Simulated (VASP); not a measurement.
# SiCl3 (Fm-3m) in VASP: notebook

The runs below take SiCl3 through single point, with PBE.

Everything below comes from runs of VASP 6.6.1. Logs are shortened: lines on timing, memory, paths and dates and some standing lists are left out, and cuts for length are marked.

### 1 The cell of the first run

The structure is cubic, space group Fm-3m (No. 225). The conventional cell has a = 6.847 Å, b = 6.847 Å, c = 6.847 Å, α = 90.00°, β = 90.00°, γ = 90.00°. Si (site symmetry m-3m) has 14 Cl at 2.96 to 3.42 Å within 3.9 Å. Within 3.9 Å of Cl (site symmetry m-3m) lie 8 Cl at 2.96 Å and 6 Si at 3.42 Å. Cl (site symmetry -43m) has 4 Si at 2.96 Å and 10 Cl at 2.96 to 3.42 Å within 3.9 Å.

### 2 Single point, PBE

Input file INCAR:

```
  ALGO = Normal
  EDIFF = 1E-6
  ENCUT = 500
  GGA = PE
  GGA_COMPAT = F
  ISIF = 2
  ISMEAR = 0
  LASPH = T
  LCHARG = F
  LREAL = F
  LWAVE = F
  NBANDS = 20
  NELM = 120
  PREC = Accurate
  SIGMA = 0.1
```

Input file KPOINTS:

```
k-points
0
Gamma
  12 12 12
```

Input file POSCAR:

```
SiCl3
1.0
    0.0000000000      3.4236279691      3.4236279691
    3.4236279691      0.0000000000      3.4236279691
    3.4236279691      3.4236279691      0.0000000000
Si Cl
1 3
Direct
    0.0000000000      0.0000000000      0.0000000000
    0.5000000000      0.5000000000      0.5000000000
    0.2500000000      0.2500000000      0.2500000000
    0.7500000000      0.7500000000      0.7500000000
```

Potentials or basis: VASP PAW PBE potentials, release 64 (Si, Cl).

Started as:

```
$ cat potpaw_PBE.64/Si/POTCAR potpaw_PBE.64/Cl/POTCAR > POTCAR
$ mpirun -np 1 vasp_std > vasp.out
```

OUTCAR:

```text
EDIFF = 1E-6
   ENCUT = 500
   GGA = PE
   ISIF = 2
   ISMEAR = 0
   LASPH = T
   LREAL = F
   NELM = 120
   PREC = Accurate

 ion  position               nearest neighbor table
   1  0.000  0.000  0.000-
   2  0.500  0.500  0.500-
   3  0.250  0.250  0.250-
   4  0.750  0.750  0.750-

  LATTYP: Found a face centered cubic cell.
 ALAT       =     6.8472559382

  Lattice vectors:

 A1 = (   0.0000000000,   3.4236279691,   3.4236279691)
 A2 = (   3.4236279691,   0.0000000000,   3.4236279691)
 A3 = (   3.4236279691,   3.4236279691,   0.0000000000)

Analysis of symmetry for initial positions (statically):
=====================================================================
 Subroutine PRICEL returns:
 Original cell was already a primitive cell.

 Routine SETGRP: Setting up the symmetry group for a
 face centered cubic supercell.

 Subroutine GETGRP returns: Found 48 space group operations
 (whereof 48 operations were pure point group operations)
 out of a pool of 48 trial point group operations.

The static configuration has the point symmetry O_h .

Analysis of symmetry for dynamics (positions and initial velocities):
=====================================================================
 Subroutine PRICEL returns:
 Original cell was already a primitive cell.

 Routine SETGRP: Setting up the symmetry group for a
 face centered cubic supercell.

 Subroutine GETGRP returns: Found 48 space group operations
 (whereof 48 operations were pure point group operations)
 out of a pool of 48 trial point group operations.

The dynamic configuration has the point symmetry O_h .

 Subroutine INISYM returns: Found 48 space group operations
 (whereof 48 operations are pure point group operations),
 and found     1 'primitive' translations

----------------------------------------------------------------------------------------

                                     Primitive cell

  volume of cell :      80.2583

  direct lattice vectors                    reciprocal lattice vectors
     0.000000000  3.423627969  3.423627969    -0.146043906  0.146043906  0.146043906
     3.423627969  0.000000000  3.423627969     0.146043906 -0.146043906  0.146043906
     3.423627969  3.423627969  0.000000000     0.146043906  0.146043906 -0.146043906

  length of vectors
     4.841741106  4.841741106  4.841741106     0.252955465  0.252955465  0.252955465

  position of ions in fractional coordinates (direct lattice)
     0.000000000  0.000000000  0.000000000
     0.500000000  0.500000000  0.500000000
     0.250000000  0.250000000  0.250000000
     0.750000000  0.750000000  0.750000000

  ion indices of the primitive-cell ions
   primitive index   ion index
                 1           1
                 2           2
                 3           3
                 4           4

----------------------------------------------------------------------------------------

 KPOINTS: k-points

Automatic generation of k-mesh.
 Grid dimensions read from file:
 generate k-points for:   12   12   12

 Generating k-lattice:

  Cartesian coordinates                     Fractional coordinates (reciprocal lattice)
    -0.012170325  0.012170325  0.012170325     0.083333333  0.000000000  0.000000000
     0.012170325 -0.012170325  0.012170325     0.000000000  0.083333333  0.000000000
     0.012170325  0.012170325 -0.012170325     0.000000000  0.000000000  0.083333333

  Length of vectors
     0.021079622  0.021079622  0.021079622

  Shift w.r.t. Gamma in fractional coordinates (k-lattice)
     0.000000000  0.000000000  0.000000000

 Subroutine IBZKPT returns following result:
 ===========================================

 Found     72 irreducible k-points:

 Following reciprocal coordinates:
            Coordinates               Weight
  0.000000  0.000000  0.000000      1.000000
  0.083333  0.000000  0.000000      8.000000
  0.166667  0.000000  0.000000      8.000000
  0.250000  0.000000  0.000000      8.000000
  0.333333  0.000000  0.000000      8.000000
  0.416667  0.000000  0.000000      8.000000
[... 16 lines left out ...]
  0.500000  0.166667  0.000000     24.000000
 -0.416667  0.166667  0.000000     24.000000
 [... further k-points ...]
   k-points           NKPTS =     72   k-points in BZ     NKDIM =     72   number of bands    NBANDS=     20
   number of dos      NEDOS =    301   number of ions     NIONS =      4
   total plane-waves  NPLWV =  46656
   dimension x,y,z NGX =    36 NGY =   36 NGZ =   36
   dimension x,y,z NGXF=    72 NGYF=   72 NGZF=   72
   ions per type =               1   3
   NGX,Y,Z   is equivalent  to a cutoff of  12.36, 12.36, 12.36 a.u.
   NGXF,Y,Z  is equivalent  to a cutoff of  24.72, 24.72, 24.72 a.u.
 SYSTEM =  unknown system
   PREC   = accura    normal or accurate (medium, high low for compatibility)
   ISTART =      0    job   : 0-new  1-cont  2-samecut
   ICHARG =      2    charge: 1-file 2-atom 10-const
   ISPIN  =      1    spin polarized calculation?
   LNONCOLLINEAR =      F non collinear calculations
   LSORBIT =      F    spin-orbit coupling
   LASPH  =      T    aspherical Exc in radial PAW
   ENCUT  =  500.0 eV  36.75 Ry    6.06 a.u.   8.83  8.83  8.83*2*pi/ulx,y,z
   NELM   =    120;   NELMIN=  2; NELMDL= -5     # of ELM steps
   EDIFF  = 0.1E-05   stopping-criterion for ELM
   LREAL  =      F    real-space projection
   EDIFFG = 0.1E-04   stopping-criterion for IOM
   NSW    =      0    number of steps for IOM
   IBRION =     -1    ionic relax: 0-MD 1-quasi-New 2-CG
   NFREE  =      0    steps in history (QN), initial steepest desc. (CG)
   ISIF   =      2    stress and relaxation
   ISYM   =      2    0-nonsym 1-usesym 2-fastsym
   POTIM  = 0.5000    time-step for ionic-motion
   TEBEG  =    0.0;   TEEND  =   0.0 temperature during run
   PSTRESS=    0.0 pullay stress
   NELECT =      25.0000    total number of electrons
   NUPDOWN=      -1.0000    fix difference up-down
   EMIN   =  10.00;   EMAX   =-10.00  energy-range for DOS
   EFERMI =   0.00;   METHOD = LEGACY
   ISMEAR =     0;   SIGMA  =   0.10  broadening in eV -4-tet -1-fermi 0-gaus
   EFERMI_NEDOS =   21; number of points for ismear=-14 and -15
   IALGO  =     38    algorithm
   IMIX   =      4    mixing-type and parameters
     AMIX     =   0.40;   BMIX     =  1.00
     AMIX_MAG =   1.60;   BMIX_MAG =  1.00
  volume/ion in A,a.u.               =      20.06       135.40
  Fermi-wavevector in a.u.,A,eV,Ry     =   1.109749  2.097122 16.756171  1.231544
  Thomas-Fermi vector in A             =   2.246293
   LORBIT       =      0    0 simple, 1 ext, 2 COOP (PROOUT), +10 PAW based schemes
   GGA     = PE    functional components
   LHFCALC =     F    Hartree Fock is set to
   AEXX    =    0.0000 exact exchange contribution
   IVDW    =     0    specifies the selected vdW correction
   LEPSILON=     F    determine dielectric tensor
   LRPA    =     F    only Hartree local field effects (RPA)
 non-spin polarized calculation
 Gauss-broadening in eV      SIGMA  =   0.10
  energy-cutoff  :      500.00
  volume of cell :       80.26
 maximum number of plane-waves:      2085
   NGX = 17   NGY = 17   NGZ = 17

 number of electron      24.9999998 magnetization

 Free energy of the ion-electron system (eV)
  ---------------------------------------------------
  ext. energy  EPLUGINS =         0.00000000
  ---------------------------------------------------
  free energy    TOTEN  =        -9.80812912 eV

  energy without entropy =       -9.78003545  energy(sigma->0) =       -9.79408229

 E-fermi :   3.5168     XC(G=0):  -9.8140

 val. band max:        3.5150300019   @ k =  -0.2500   0.3333   0.0833
 cond. band min:       3.5181333383   @ k =   0.5000   0.3333   0.1667
 fundamental gap:      0.0031033364
 Fermi energy:         3.5168478852

 k-point     1 :       0.0000    0.0000    0.0000
  band No.  band energies     occupation
      1     -11.9316      2.00000
      2     -10.1135      2.00000
      3      -9.1648      2.00000
      4      -1.4423      2.00000
      5       0.3967      2.00000
      6       0.3967      2.00000
[... 12 lines left out ...]
     19      15.4653      0.00000
     20      16.3302      0.00000

 k-point     2 :       0.0833    0.0000    0.0000
  band No.  band energies     occupation
      1     -11.8971      2.00000
      2     -10.1314      2.00000
      3      -9.1940      2.00000
      4      -1.5594      2.00000
      5       0.1471      2.00000
      6       0.3188      2.00000
[... 12 lines left out ...]
     19      15.6368      0.00000
     20      16.0370      0.00000

 k-point     3 :       0.1667    0.0000    0.0000
  band No.  band energies     occupation
      1     -11.7959      2.00000
      2     -10.1855      2.00000
      3      -9.2765      2.00000
      4      -1.8800      2.00000
      5      -0.0675      2.00000
      6       0.1759      2.00000
[... 12 lines left out ...]
     19      15.1756      0.00000
     20      15.8317      0.00000

 k-point     4 :       0.2500    0.0000    0.0000
  band No.  band energies     occupation
      1     -11.6348      2.00000
      2     -10.2783      2.00000
      3      -9.3942      2.00000
      4      -2.2904      2.00000
      5      -0.0191      2.00000
      6       0.0527      2.00000
[... 12 lines left out ...]
     19      14.2956      0.00000
     20      15.3520      0.00000

 k-point     5 :       0.3333    0.0000    0.0000
  band No.  band energies     occupation
      1     -11.4270      2.00000
      2     -10.4160      2.00000
      3      -9.5149      2.00000
      4      -2.6566      2.00000
      5      -0.0257      2.00000
      6      -0.0257      2.00000
[... 12 lines left out ...]
     19      13.7188      0.00000
     20      14.8903      0.00000
[... 353 lines left out ...]
      6      -0.3755      2.00000
[... 12 lines left out ...]
     19      13.6587      0.00000
     20      14.7221      0.00000

 k-point    22 :       0.4167    0.1667    0.0000
  band No.  band energies     occupation
      1     -11.2523      2.00000
      2     -10.4687      2.00000
      3      -9.6659      2.00000
      4      -2.9443      2.00000
      5      -0.7008      2.00000
      6      -0.0891      2.00000
[... 12 lines left out ...]
     19      13.4279      0.00000
     20      14.3298      0.00000

 k-point    23 :       0.5000    0.1667    0.0000
  band No.  band energies     occupation
      1     -11.0389      2.00000
      2     -10.6319      2.00000
      3      -9.7425      2.00000
      4      -3.1325      2.00000
      5      -0.6495      2.00000
      6      -0.1033      2.00000
[... 12 lines left out ...]
     19      13.5219      0.00000
     20      14.2133      0.00000

 k-point    24 :      -0.4167    0.1667    0.0000
  band No.  band energies     occupation
      1     -10.9842      2.00000
      2     -10.6820      2.00000
      3      -9.7516      2.00000
      4      -3.1636      2.00000
      5      -0.5209      2.00000
      6      -0.2365      2.00000
[... 12 lines left out ...]
     19      13.8272      0.00000
     20      13.9525      0.00000

 [... further k-points ...]

------------------------ aborting loop because EDIFF is reached ----------------------------------------

  FORCE on cell =-STRESS in cart. coord.  units (eV):
  Direction    XX          YY          ZZ          XY          YZ          ZX
  --------------------------------------------------------------------------------------
  -------------------------------------------------------------------------------------
  Total       -0.0636102     -0.0636102     -0.0636102      0.0000000      0.0000000     -0.0000000
  in kB       -1.2698356     -1.2698356     -1.2698356      0.0000000      0.0000000     -0.0000000
  external PRESSURE =      -1.2698356 kB  Pullay stress =       0.0000000 kB

 VOLUME and BASIS-vectors are now :
 -----------------------------------------------------------------------------
  energy-cutoff  :      500.00
  volume of cell :       80.26
      direct lattice vectors                 reciprocal lattice vectors
     0.000000000  3.423627969  3.423627969    -0.146043906  0.146043906  0.146043906
     3.423627969  0.000000000  3.423627969     0.146043906 -0.146043906  0.146043906
     3.423627969  3.423627969  0.000000000     0.146043906  0.146043906 -0.146043906

 POSITION                                       TOTAL-FORCE (eV/Angst)
 -----------------------------------------------------------------------------------
      0.00000      0.00000      0.00000         0.000000      0.000000     -0.000000
      3.42363      3.42363      3.42363         0.000000      0.000000     -0.000000
      1.71181      1.71181      1.71181        -0.000000     -0.000000      0.000000
      5.13544      5.13544      5.13544         0.000000      0.000000      0.000000
 -----------------------------------------------------------------------------------
    total drift:                                0.000000      0.000000      0.000000

  FREE ENERGIE OF THE ION-ELECTRON SYSTEM (eV)
  ---------------------------------------------------
  free  energy   TOTEN  =        -9.8081291225 eV

  energy  without entropy=       -9.7800354484  energy(sigma->0) =       -9.79408229
```

It took 78 s on 1 thread of Intel Xeon 8481C, shared host; peak memory 0.25 GiB.

What came out:

* Free energy: -9.8081 eV
* Pressure: -0.1 GPa
* Band gap on the k mesh: zero (an odd number of electrons rules out a gap without spin polarisation)

Levels at points of the mesh, in eV from the Fermi level:
```csv
k point,band 10,band 11,band 12,band 13,band 14,band 15,band 16,band 17
"(0.00, 0.00, 0.00)",-2.68,-1.48,-1.48,-1.48,3.31,3.31,3.31,6.40
"(0.50, 0.00, 0.00)",-1.66,-0.23,-0.23,0.07,2.80,2.80,3.30,10.44
"(0.50, 0.50, 0.00)",-1.23,-1.00,-0.10,-0.10,2.71,3.69,3.69,8.07
```

Caveat: an odd number of electrons without spin polarisation forces a metal; a magnetic or distorted state may lie lower.

### 3 Single point, PBE

This run uses another cell than the first one, of 20.13 Å³/atom.

Input file INCAR:

```
SYSTEM = SiCl3
PREC     = Accurate       ! precision mode
ENCUT    = 500            ! plane-wave cutoff, eV
EDIFF    = 1E-6           ! SCF threshold, eV
ISMEAR   = 0              ! smearing method
SIGMA    = 0.1            ! smearing width, eV
LREAL    = .False.        ! projectors in reciprocal space
LASPH    = .True.         ! aspherical terms in the spheres
NELM     = 120            ! most SCF steps
ALGO     = Normal         ! electronic algorithm
ISIF     = 2              ! what is computed and relaxed
LWAVE    = .False.        ! write WAVECAR
LCHARG   = .False.        ! write CHGCAR
GGA      = PE             ! functional
NBANDS   = 20             ! bands
GGA_COMPAT= .False.
```

Input file KPOINTS:

```
regular mesh
0
Gamma
  4 4 4
  0 0 0
```

Input file POSCAR:

```
SiCl3
1.0
    0.0000000000      3.4274822945      3.4274822945
    3.4274822945      0.0000000000      3.4274822945
    3.4274822945      3.4274822945      0.0000000000
Si Cl
1 3
Direct
    0.0000000000      0.0000000000      0.0000000000
    0.5000000000      0.5000000000      0.5000000000
    0.2500000000      0.2500000000      0.2500000000
    0.7500000000      0.7500000000      0.7500000000
```

Potentials or basis: VASP PAW PBE potentials, release 64 (Si, Cl).

Started as:

```
$ cat potpaw_PBE.64/Si/POTCAR potpaw_PBE.64/Cl/POTCAR > POTCAR
$ mpirun -np 1 vasp_std > vasp.out
```

Run time: 11 s. Hardware: 1 thread of Intel Xeon 8481C, shared host; peak memory 0.19 GiB.

The run converged. Its results:

* Free energy: -9.8394 eV
* Pressure: -0.4 GPa
* Band gap on the k mesh: zero (an odd number of electrons rules out a gap without spin polarisation)

Levels at points of the mesh, in eV from the Fermi level:
```tsv
k point	band 10	band 11	band 12	band 13	band 14	band 15	band 16	band 17
(0.00, 0.00, 0.00)	-2.70	-1.52	-1.52	-1.52	3.25	3.25	3.25	6.36
(0.50, 0.00, 0.00)	-1.70	-0.26	-0.26	0.02	2.74	2.74	3.22	10.38
(0.50, 0.50, 0.00)	-1.29	-1.06	-0.13	-0.13	2.65	3.61	3.61	8.02
```

Caveat: the k points lie up to 0.40 Å⁻¹ apart, too coarse for converged energies and pressures of a metal; an odd number of electrons without spin polarisation forces a metal; a magnetic or distorted state may lie lower.

The gap in the log of VASP goes by the Fermi energy; the results here count the filled bands.